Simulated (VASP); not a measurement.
Set up this calculation in VASP 6.6.1, as the native input.

```
Task                   : single point
Functional             : PBE
Potentials or basis    : VASP PAW PBE potentials, release 64 (H, Si, F)
Cutoff                 : 520 eV
k mesh                 : 2 × 2 × 1
Occupations            : gaussian, width 0.05 eV
Spin                   : no spin polarisation
Dipole correction      : no
Further INCAR settings : LREAL = Auto; ALGO = Normal; EDIFF = 1e-06; NBANDS = 74; NELMDL = -8
```

The structure of Si21H8F2 lies in POSCAR:

```
Si21H8F2
1.0
    7.6791800000      0.0000000000      0.0000000000
    0.0000000000      7.6791800000      0.0000000000
    0.0000000000      0.0000000000     18.2555000000
H Si F
8 21 2
Direct
    0.4093920184      0.0000000000      0.0547780121
    0.0906079816      0.0000000000      0.0547780121
    0.9093920184      0.0000000000      0.0547780121
    0.5906079816      0.0000000000      0.0547780121
    0.4093920184      0.5000000000      0.0547780121
    0.0906079816      0.5000000000      0.0547780121
    0.9093920184      0.5000000000      0.0547780121
    0.5906079816      0.5000000000      0.0547780121
    0.2500000000      0.0000000000      0.1021883816
    0.7500000000      0.0000000000      0.1021883816
    0.2500000000      0.5000000000      0.1021883816
    0.7500000000      0.5000000000      0.1021883816
    0.2453873981      0.2497745853      0.1726461614
    0.7564897554      0.2489023568      0.1735016296
    0.2459691009      0.7506195974      0.1782003780
    0.7533357728      0.7500453173      0.1781332201
    0.0033541342      0.2581434476      0.2510202405
    0.4997882586      0.2291830638      0.2386829723
   -0.0004047307      0.7499302009      0.2585676645
    0.4994970817      0.7463578142      0.2502414067
   -0.0095027073      0.0109184835      0.3288701487
    0.5089128006     -0.0017958949      0.3241726055
   -0.0022400829      0.4964089916      0.3354483306
    0.5000628973      0.4765542675      0.3084854427
    0.2541120276      0.1099402540      0.3716963655
    0.7434787308      0.0941183824      0.3960757032
    0.2694378827      0.4152641298      0.3908382131
    0.7279287632      0.4071831888      0.3900983265
    0.5023869736      0.5159139387      0.4687286571
    0.4977181157      0.7263021573      0.4587929665
    0.5000545631      0.4885866720      0.5561555696
```

These files were run (other wordings do the same):

INCAR

```
SYSTEM = Si21H8F2
  PREC = Accurate
  ENCUT = 520
  EDIFF = 1E-6
  ISMEAR = 0
  SIGMA = 0.05
  LREAL = Auto
  LASPH = .TRUE.
  NELM = 120
  ALGO = Normal
  ISIF = 2
  LWAVE = .FALSE.
  LCHARG = .FALSE.
  GGA = PE
  NBANDS = 74
  GGA_COMPAT = .FALSE.
  NELMDL = -8
```

KPOINTS

```
regular mesh
0
G
  2 2 1
  0 0 0
```

Potentials or basis: VASP PAW PBE potentials, release 64 (H, Si, F).

Run with:

```sh
$ cat potpaw_PBE.64/H/POTCAR potpaw_PBE.64/Si/POTCAR potpaw_PBE.64/F/POTCAR > POTCAR
$ mpirun -np 1 vasp_std > vasp.out
```

Results of the run:

The largest force is 0.665 eV/Å and the band gap on the k mesh is 0.01 eV (least direct gap 0.39 eV).

Caveat: there is no dipole correction, which matters where the two faces differ.

Run time: 26 min on 1 thread of Oxide Virtual Turin-like Processor, with other jobs on the host, peak memory 0.98 GiB.
